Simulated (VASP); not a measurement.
# Au (P6_3/mmc) in VASP: notebook

Au is run at these levels: PBEsol; tasks: single point.

Program: VASP 6.6.1. These are calculated values, not measurements. Logs are shortened: lines on timing, memory, paths and dates and some standing lists are left out, and cuts for length are marked.

**1. The cell of the first run**

Symmetry: P6_3/mmc, No. 194, hexagonal system. Conventional cell: a = 2.755 Å, b = 2.755 Å, c = 4.636 Å, α = 90.00°, β = 90.00°, γ = 120.00°. Au (site symmetry -6m2) has 12 Au at 2.75 to 2.81 Å within 3.6 Å.

This isn't the form of Au at room conditions, which is fcc.

**2. Single point, PBEsol (strain -0.050 along x and y, -0.050 along z)**

Contents of INCAR:

```
SYSTEM = Au
PREC = Accurate
ENCUT = 520
EDIFF = 1E-7
ISMEAR = 0
SIGMA = 0.15
LREAL = .FALSE.
LASPH = .TRUE.
NELM = 80
ALGO = Normal
ISIF = 2
LWAVE = .FALSE.
LCHARG = .FALSE.
GGA = PS
NBANDS = 18
```

Contents of KPOINTS:

```
Automatic mesh
0
G
  18 18 10
  0 0 0
```

Contents of POSCAR:

```
Au
1.0
    2.7549984899      0.0000000000      0.0000000000
   -1.3774992450      2.3858986797      0.0000000000
    0.0000000000      0.0000000000      4.6360000000
Au
2
Direct
    0.3333333333      0.6666666667      0.7500000000
    0.6666666667      0.3333333333      0.2500000000
```

Potentials or basis: VASP PAW PBE potentials, release 64 (Au).

Command:

```sh
$ cat potpaw_PBE.64/Au/POTCAR > POTCAR
$ mpirun -np 1 vasp_std > vasp.out
```

OUTCAR:

```text
SYSTEM = Au
   PREC = Accurate
   ENCUT = 520
   EDIFF = 1E-7
   ISMEAR = 0
   LREAL = .FALSE.
   LASPH = .TRUE.
   NELM = 80
   ISIF = 2
   GGA = PS

 ion  position               nearest neighbor table
   1  0.333  0.667  0.750-   2 2.81   2 2.81   2 2.81   2 2.81   2 2.81   2 2.81
   2  0.667  0.333  0.250-   1 2.81   1 2.81   1 2.81   1 2.81   1 2.81   1 2.81

  LATTYP: Found a hexagonal cell.
 ALAT       =     2.7549984899
 C/A-ratio  =     1.6827595431

  Lattice vectors:

 A1 = (   2.7549984899,   0.0000000000,   0.0000000000)
 A2 = (  -1.3774992450,   2.3858986797,   0.0000000000)
 A3 = (   0.0000000000,   0.0000000000,   4.6360000000)

Analysis of symmetry for initial positions (statically):
=====================================================================
 Subroutine PRICEL returns:
 Original cell was already a primitive cell.

 Routine SETGRP: Setting up the symmetry group for a
 hexagonal supercell.

 Subroutine GETGRP returns: Found 24 space group operations
 (whereof 12 operations were pure point group operations)
 out of a pool of 24 trial point group operations.

The static configuration has the point symmetry D_3d.
 The point group associated with its full space group is D_6h.

Analysis of symmetry for dynamics (positions and initial velocities):
=====================================================================
 Subroutine PRICEL returns:
 Original cell was already a primitive cell.

 Routine SETGRP: Setting up the symmetry group for a
 hexagonal supercell.

 Subroutine GETGRP returns: Found 24 space group operations
 (whereof 12 operations were pure point group operations)
 out of a pool of 24 trial point group operations.

The dynamic configuration has the point symmetry D_3d.
 The point group associated with its full space group is D_6h.

 Subroutine INISYM returns: Found 24 space group operations
 (whereof 12 operations are pure point group operations),
 and found     1 'primitive' translations

----------------------------------------------------------------------------------------

                                     Primitive cell

  volume of cell :      30.4731

  direct lattice vectors                    reciprocal lattice vectors
     2.754998490  0.000000000  0.000000000     0.362976605  0.209564641  0.000000000
    -1.377499245  2.385898680  0.000000000     0.000000000  0.419129282  0.000000000
     0.000000000  0.000000000  4.636000000     0.000000000  0.000000000  0.215703192

  length of vectors
     2.754998490  2.754998490  4.636000000     0.419129282  0.419129282  0.215703192

  position of ions in fractional coordinates (direct lattice)
     0.333333333  0.666666667  0.750000000
     0.666666667  0.333333333  0.250000000

  ion indices of the primitive-cell ions
   primitive index   ion index
                 1           1
                 2           2

----------------------------------------------------------------------------------------

 KPOINTS: Automatic mesh

Automatic generation of k-mesh.
 Grid dimensions read from file:
 generate k-points for:   18   18   10

 Generating k-lattice:

  Cartesian coordinates                     Fractional coordinates (reciprocal lattice)
     0.020165367  0.011642480  0.000000000     0.055555556  0.000000000  0.000000000
     0.000000000  0.023284960  0.000000000     0.000000000  0.055555556  0.000000000
     0.000000000  0.000000000  0.021570319     0.000000000  0.000000000  0.100000000

  Length of vectors
     0.023284960  0.023284960  0.021570319

  Shift w.r.t. Gamma in fractional coordinates (k-lattice)
     0.000000000  0.000000000  0.000000000

 Subroutine IBZKPT returns following result:
 ===========================================

 Found    222 irreducible k-points:

 Following reciprocal coordinates:
            Coordinates               Weight
  0.000000  0.000000  0.000000      1.000000
  0.055556  0.000000  0.000000      6.000000
  0.111111  0.000000  0.000000      6.000000
  0.166667  0.000000  0.000000      6.000000
  0.222222  0.000000  0.000000      6.000000
  0.277778  0.000000  0.000000      6.000000
[... 16 lines left out ...]
  0.333333  0.111111  0.000000     12.000000
  0.388889  0.111111  0.000000     12.000000
 [... further k-points ...]
   k-points           NKPTS =    222   k-points in BZ     NKDIM =    222   number of bands    NBANDS=     18
   number of dos      NEDOS =    301   number of ions     NIONS =      2
   total plane-waves  NPLWV =  14400
   dimension x,y,z NGX =    20 NGY =   20 NGZ =   36
   dimension x,y,z NGXF=    40 NGYF=   40 NGZF=   72
   ions per type =               2
   NGX,Y,Z   is equivalent  to a cutoff of  12.07, 12.07, 12.91 a.u.
   NGXF,Y,Z  is equivalent  to a cutoff of  24.14, 24.14, 25.82 a.u.
 SYSTEM =  Au
   PREC   = accura    normal or accurate (medium, high low for compatibility)
   ISTART =      0    job   : 0-new  1-cont  2-samecut
   ICHARG =      2    charge: 1-file 2-atom 10-const
[... 20 lines left out ...]
   EFERMI =   0.00;   METHOD = LEGACY
   ISMEAR =     0;   SIGMA  =   0.15  broadening in eV -4-tet -1-fermi 0-gaus
   EFERMI_NEDOS =   21; number of points for ismear=-14 and -15
   IALGO  =     38    algorithm
   IMIX   =      4    mixing-type and parameters
     AMIX     =   0.40;   BMIX     =  1.00
     AMIX_MAG =   1.60;   BMIX_MAG =  1.00
  volume/ion in A,a.u.               =      15.24       102.82
  Fermi-wavevector in a.u.,A,eV,Ry     =   1.468622  2.775294 29.345747  2.156852
  Thomas-Fermi vector in A             =   2.584098
   LORBIT       =      0    0 simple, 1 ext, 2 COOP (PROOUT), +10 PAW based schemes
   GGA     = PS    functional components
   LHFCALC =     F    Hartree Fock is set to
   AEXX    =    0.0000 exact exchange contribution
   IVDW    =     0    specifies the selected vdW correction
   LEPSILON=     F    determine dielectric tensor
   LRPA    =     F    only Hartree local field effects (RPA)
 non-spin polarized calculation
 Gauss-broadening in eV      SIGMA  =   0.15
  energy-cutoff  :      520.00
  volume of cell :       30.47
 maximum number of plane-waves:       839
   NGX = 11   NGY = 11   NGZ = 17

 number of electron      21.9999996 magnetization

 Free energy of the ion-electron system (eV)
  ---------------------------------------------------
  ext. energy  EPLUGINS =         0.00000000
  ---------------------------------------------------
  free energy    TOTEN  =        -7.57504377 eV

  energy without entropy =       -7.56638474  energy(sigma->0) =       -7.57071425

 E-fermi :  11.2768     XC(G=0): -13.5570

 val. band max:       11.2732880198   @ k =   0.3889   0.1111   0.0000
 cond. band min:      11.2861576179   @ k =   0.3889   0.1111   0.3000
 fundamental gap:      0.0128695981
 Fermi energy:        11.2767821653

 k-point     1 :       0.0000    0.0000    0.0000
  band No.  band energies     occupation
      1       0.0919      2.00000
      2       2.7223      2.00000
      3       5.6923      2.00000
      4       6.0405      2.00000
      5       6.0405      2.00000
      6       6.4248      2.00000
[... 10 lines left out ...]
     17      30.9634      0.00000
     18      30.9634      0.00000

 k-point     2 :       0.0556    0.0000    0.0000
  band No.  band energies     occupation
      1       0.2015      2.00000
      2       2.8167      2.00000
      3       5.6519      2.00000
      4       6.0691      2.00000
      5       6.1195      2.00000
      6       6.3786      2.00000
[... 10 lines left out ...]
     17      30.2786      0.00000
     18      30.3681      0.00000

 k-point     3 :       0.1111    0.0000    0.0000
  band No.  band energies     occupation
      1       0.5226      2.00000
      2       3.0819      2.00000
      3       5.5194      2.00000
      4       6.1395      2.00000
      5       6.3078      2.00000
      6       6.3527      2.00000
[... 10 lines left out ...]
     17      29.1401      0.00000
     18      29.6610      0.00000

 k-point     4 :       0.1667    0.0000    0.0000
  band No.  band energies     occupation
      1       1.0293      2.00000
      2       3.4487      2.00000
      3       5.3548      2.00000
      4       6.0097      2.00000
      5       6.1862      2.00000
      6       6.5241      2.00000
[... 375 lines left out ...]
      4       5.4624      2.00000
      5       6.0042      2.00000
      6       6.1207      2.00000
[... 10 lines left out ...]
     17      25.7579      0.00000
     18      27.5990      0.00000

 k-point    23 :       0.3333    0.1111    0.0000
  band No.  band energies     occupation
      1       3.5110      2.00000
      2       3.7598      2.00000
      3       4.1902      2.00000
      4       5.8967      2.00000
      5       5.9438      2.00000
      6       6.4193      2.00000
[... 10 lines left out ...]
     17      24.7399      0.00000
     18      26.8243      0.00000

 k-point    24 :       0.3889    0.1111    0.0000
  band No.  band energies     occupation
      1       3.5947      2.00000
      2       3.6671      2.00000
      3       4.0075      2.00000
      4       5.9439      2.00000
      5       6.2615      2.00000
      6       6.3282      2.00000
[... 10 lines left out ...]
     17      24.0719      0.00000
     18      26.3110      0.00000

 [... further k-points ...]
[... 5 lines left out ...]
  --------------------------------------------------------------------------------------
  -------------------------------------------------------------------------------------
  Total        5.0789707      5.0789707      4.7291761     -0.0000000      0.0000000      0.0000000
  in kB      267.0358053    267.0358053    248.6447400     -0.0000000      0.0000000      0.0000000
  external PRESSURE =     260.9054502 kB  Pullay stress =       0.0000000 kB

 VOLUME and BASIS-vectors are now :
 -----------------------------------------------------------------------------
  energy-cutoff  :      520.00
  volume of cell :       30.47
      direct lattice vectors                 reciprocal lattice vectors
     2.754998490  0.000000000  0.000000000     0.362976605  0.209564641  0.000000000
    -1.377499245  2.385898680  0.000000000     0.000000000  0.419129282  0.000000000
     0.000000000  0.000000000  4.636000000     0.000000000  0.000000000  0.215703192

 POSITION                                       TOTAL-FORCE (eV/Angst)
 -----------------------------------------------------------------------------------
     -0.00000      1.59060      3.47700        -0.000000      0.000000      0.000000
      1.37750      0.79530      1.15900         0.000000     -0.000000      0.000000
 -----------------------------------------------------------------------------------
    total drift:                                0.000000     -0.000000      0.000000

  FREE ENERGIE OF THE ION-ELECTRON SYSTEM (eV)
  ---------------------------------------------------
  free  energy   TOTEN  =        -7.5750437679 eV

  energy  without entropy=       -7.5663847396  energy(sigma->0) =       -7.57071425
```

It took 72 s on 1 thread of AMD EPYC 7R13 (Zen 3), shared host; peak memory 0.18 GiB.

Results:

* Free energy: -7.5750 eV
* Pressure: 26.1 GPa
* Band gap on the k mesh: zero (bands 11 and 12 overlap by 7.79 eV)

Caveat: the cell differs from its parent crystal (strain -0.050 along x and y, -0.050 along z); the cell stands under pressure; the PAW data sets were made with another functional, which shifts forces and pressure a little; spin-orbit coupling is left out, which moves the levels of the heavy elements.

**3. Single point, PBEsol (strain -0.050 along x and y, -0.025 along z)**

Contents of INCAR:

```
SYSTEM = Au
ALGO = Normal
EDIFF = 1E-6
ENCUT = 520
GGA = PS
ISIF = 2
ISMEAR = 0
LASPH = .TRUE.
LCHARG = .TRUE.
LELF = .TRUE.
LREAL = .FALSE.
LVHAR = .TRUE.
LWAVE = .FALSE.
NBANDS = 18
NELM = 80
PREC = Accurate
SIGMA = 0.15
```

Contents of KPOINTS:

```
k-points
0
G
  18 18 10
  0 0 0
```

POSCAR, as its differences from that of step 2:

```diff
@@ -4,3 +4,3 @@
    -1.3774992450      2.3858986797      0.0000000000
-    0.0000000000      0.0000000000      4.6360000000
+    0.0000000000      0.0000000000      4.7580000000
 Au
```

Potentials or basis: VASP PAW PBE potentials, release 64 (Au).

Command:

```sh
$ cat potpaw_PBE.64/Au/POTCAR > POTCAR
$ mpirun -np 1 vasp_std > vasp.out
```

Wall time 69 s (1 thread of AMD EPYC 7R13 (Zen 3), shared host); peak memory 0.19 GiB.

Results (log left out):

- Free energy: -7.6757 eV
- Pressure: 18.9 GPa
- Band gap on the k mesh: zero (bands 11 and 12 overlap by 7.61 eV)

Stress tensor (GPa, compression positive):
```
20.64  0.00  0.00
 0.00 20.64  0.00
 0.00  0.00 15.38
```

Levels at points of the mesh, in eV from the Fermi level:
```tsv
k point	band 8	band 9	band 10	band 11	band 12	band 13	band 14	band 15
(0.00, 0.00, 0.00)	-3.75	-3.75	-2.32	-2.32	-1.89	2.71	14.58	15.17
(0.50, 0.00, 0.00)	-2.11	-1.82	-1.64	0.41	1.89	5.80	7.36	7.85
(0.00, 0.00, 0.50)	-5.13	-2.83	-2.83	-2.83	-2.83	10.50	10.50	14.95
(0.50, 0.00, 0.50)	-2.69	-1.72	-1.72	0.21	0.21	4.53	4.53	13.12
```

Caveat: the cell differs from its parent crystal (strain -0.050 along x and y, -0.025 along z); the stress differs along the axes, from 15 to 21 GPa; the PAW data sets were made with another functional, which shifts forces and pressure a little; spin-orbit coupling is left out, which moves the levels of the heavy elements.

**4. Single point, PBEsol (strain -0.050 along x and y, +0.000 along z)**

Contents of INCAR:

```
SYSTEM = Au
ALGO = Normal ; EDIFF = 1E-7
ENCUT = 520 ; GGA = PS
ISIF = 2 ; ISMEAR = 0
LASPH = .TRUE. ; LCHARG = .TRUE.
LELF = .TRUE. ; LREAL = .FALSE.
LVHAR = .TRUE. ; LWAVE = .FALSE.
NBANDS = 18 ; NELM = 100
PREC = Accurate ; SIGMA = 0.15
```

KPOINTS is that of step 3.

POSCAR, as its differences from that of step 3:

```diff
@@ -4,3 +4,3 @@
    -1.3774992450      2.3858986797      0.0000000000
-    0.0000000000      0.0000000000      4.7580000000
+    0.0000000000      0.0000000000      4.8800000000
 Au
```

Command:

```sh
$ cat potpaw_PBE.64/Au/POTCAR > POTCAR
$ mpirun -np 1 vasp_std > vasp.out
```

Run time: 80 s. Hardware: 1 thread of AMD EPYC 7R13 (Zen 3), shared host; peak memory 0.19 GiB.

It converged, with:

- Free energy: -7.7331 eV
- Pressure: 13.1 GPa
- Band gap on the k mesh: zero (bands 11 and 12 overlap by 7.45 eV)

Stress tensor (GPa, compression positive):
```
15.86  0.00  0.00
 0.00 15.86  0.00
 0.00  0.00  7.56
```

Levels at points of the mesh, in eV from the Fermi level:
```tsv
k point	band 7	band 8	band 9	band 10	band 11	band 12	band 13	band 14	band 15	band 16
(0.00, 0.00, 0.00)	-4.75	-3.56	-3.56	-2.31	-2.31	-1.95	2.22	14.66	14.73	16.70
(0.50, 0.00, 0.00)	-3.97	-2.20	-1.75	-1.60	0.42	1.91	5.59	7.09	7.54	11.09
(0.00, 0.00, 0.50)	-5.01	-5.01	-2.79	-2.79	-2.79	-2.79	9.73	9.73	15.08	15.08
(0.50, 0.00, 0.50)	-2.68	-2.68	-1.66	-1.66	0.25	0.25	4.44	4.44	12.63	12.63
```

Caveat: the cell differs from its parent crystal (strain -0.050 along x and y, +0.000 along z); the stress differs along the axes, from 8 to 16 GPa; the PAW data sets were made with another functional, which shifts forces and pressure a little; spin-orbit coupling is left out, which moves the levels of the heavy elements.

**5. Single point, PBEsol (strain -0.025 along x and y, -0.050 along z)**

Contents of INCAR:

```
SYSTEM = Au
PREC     = Accurate       ! precision mode
ENCUT    = 520            ! plane-wave cutoff, eV
EDIFF    = 1E-7           ! SCF threshold, eV
ISMEAR   = 0              ! smearing method
SIGMA    = 0.15           ! smearing width, eV
LREAL    = .False.        ! projectors in reciprocal space
LASPH    = .True.         ! aspherical terms in the spheres
NELM     = 60             ! most SCF steps
ALGO     = Fast           ! electronic algorithm
ISIF     = 2              ! what is computed and relaxed
LWAVE    = .False.        ! write WAVECAR
LCHARG   = .False.        ! write CHGCAR
GGA      = PS             ! functional
NBANDS   = 18             ! bands
```

Contents of KPOINTS:

```
Automatic mesh
0
Gamma
  18 18 10
  0 0 0
```

Contents of POSCAR:

```
Au
1.0
    2.8274984502      0.0000000000      0.0000000000
   -1.4137492251      2.4486854870      0.0000000000
    0.0000000000      0.0000000000      4.6360000000
Au
2
Direct
    0.3333333333      0.6666666667      0.7500000000
    0.6666666667      0.3333333333      0.2500000000
```

Command:

```sh
$ cat potpaw_PBE.64/Au/POTCAR > POTCAR
$ mpirun -np 1 vasp_std > vasp.out
```

Run time: 2.1 min. Hardware: 1 thread of AMD EPYC 7R13 (Zen 3), shared host; peak memory 0.2 GiB.

Results (log left out):

```
Free energy            : -7.7626 eV
Pressure               : 11.8 GPa
Band gap on the k mesh : zero (bands 11 and 12 overlap by 7.34 eV)
```

Stress tensor (GPa, compression positive):
```
10.99  0.00  0.00
 0.00 10.99  0.00
 0.00  0.00 13.35
```

Levels at points of the mesh, in eV from the Fermi level:
```tsv
k point	band 7	band 8	band 9	band 10	band 11	band 12	band 13	band 14	band 15	band 16
(0.00, 0.00, 0.00)	-4.44	-3.84	-3.84	-2.17	-2.17	-1.27	3.37	14.43	16.17	16.91
(0.50, 0.00, 0.00)	-4.05	-1.91	-1.83	-1.67	0.37	1.67	6.11	7.70	7.99	10.25
(0.00, 0.00, 0.50)	-4.90	-4.90	-2.69	-2.69	-2.69	-2.69	11.61	11.61	14.80	14.80
(0.50, 0.00, 0.50)	-2.49	-2.49	-1.77	-1.77	0.33	0.33	4.31	4.31	13.87	13.87
```

Caveat: the cell differs from its parent crystal (strain -0.025 along x and y, -0.050 along z); the cell stands under pressure; the PAW data sets were made with another functional, which shifts forces and pressure a little; spin-orbit coupling is left out, which moves the levels of the heavy elements.

**6. Single point, PBEsol (strain -0.050 along x and y, +0.025 along z)**

Contents of INCAR:

```
  ALGO = Normal
  EDIFF = 1E-6
  ENCUT = 520
  GGA = PS
  ISIF = 2
  ISMEAR = 0
  LASPH = True
  LCHARG = False
  LREAL = False
  LWAVE = False
  NBANDS = 18
  NELM = 100
  PREC = Accurate
  SIGMA = 0.15
```

Contents of KPOINTS:

```
k-points
0
Gamma
  18 18 10
```

Contents of POSCAR:

```
Au
1.0
    2.7549984899      0.0000000000      0.0000000000
   -1.3774992450      2.3858986797      0.0000000000
    0.0000000000      0.0000000000      5.0020000000
Au
2
Direct
    0.3333333333      0.6666666667      0.7500000000
    0.6666666667      0.3333333333      0.2500000000
```

Potentials or basis: VASP PAW PBE potentials, release 64 (Au).

Command:

```sh
$ cat potpaw_PBE.64/Au/POTCAR > POTCAR
$ mpirun -np 1 vasp_std > vasp.out
```

Wall time 78 s (1 thread of AMD EPYC 7R13 (Zen 3), shared host); peak memory 0.19 GiB.

It converged, with:

| Quantity | Value |
| --- | --- |
| Free energy | -7.7556 eV |
| Pressure | 8.5 GPa |
| Band gap on the k mesh | zero (bands 11 and 12 overlap by 7.31 eV) |

Stress tensor (GPa, compression positive):
```
12.07  0.00  0.00
 0.00 12.07  0.00
 0.00  0.00  1.45
```

Levels at points of the mesh, in eV from the Fermi level:
```tsv
k point	band 8	band 9	band 10	band 11	band 12	band 13	band 14	band 15
(0.00, 0.00, 0.00)	-3.37	-3.37	-2.29	-2.29	-1.98	1.78	14.14	14.89
(0.50, 0.00, 0.00)	-2.26	-1.66	-1.54	0.45	1.93	5.41	6.87	7.27
(0.00, 0.00, 0.50)	-4.90	-2.72	-2.72	-2.72	-2.72	9.03	9.03	15.22
(0.50, 0.00, 0.50)	-2.66	-1.60	-1.60	0.31	0.31	4.39	4.39	12.19
```

Caveat: the cell differs from its parent crystal (strain -0.050 along x and y, +0.025 along z); the stress differs along the axes, from 1 to 12 GPa; the PAW data sets were made with another functional, which shifts forces and pressure a little; spin-orbit coupling is left out, which moves the levels of the heavy elements.

**7. Overview**

```tsv
cell	gap on the mesh (eV)	pressure (GPa)
a = 2.755, b = 2.755, c = 4.636 Å, angles 90.0, 90.0, 120.0°, 2 atoms	none	26.1
a = 2.755, b = 2.755, c = 4.758 Å, angles 90.0, 90.0, 120.0°, 2 atoms	none	18.9
a = 2.755, b = 2.755, c = 4.880 Å, angles 90.0, 90.0, 120.0°, 2 atoms	none	13.1
a = 2.827, b = 2.827, c = 4.636 Å, angles 90.0, 90.0, 120.0°, 2 atoms	none	11.8
a = 2.755, b = 2.755, c = 5.002 Å, angles 90.0, 90.0, 120.0°, 2 atoms	none	8.5
```

Alike in all rows: task single point; level PBEsol; potentials or basis VASP PAW PBE potentials, release 64 (Au); no spin polarisation; k mesh 18 × 18 × 10; cutoff (eV) 520; smearing gaussian 0.15 eV.

Caveats: the PAW data sets were made with another functional, which shifts forces and pressure a little; spin-orbit coupling is left out, which moves the levels of the heavy elements; the cell stands under pressure (at least some runs); the stress differs along the axes, from 15 to 21 GPa (at least some runs); the stress differs along the axes, from 8 to 16 GPa (at least some runs); the stress differs along the axes, from 1 to 12 GPa (at least some runs).

Absolute energies hang on the potentials; compare differences alone.

The gap in the log of VASP goes by the Fermi energy; the results here count the filled bands.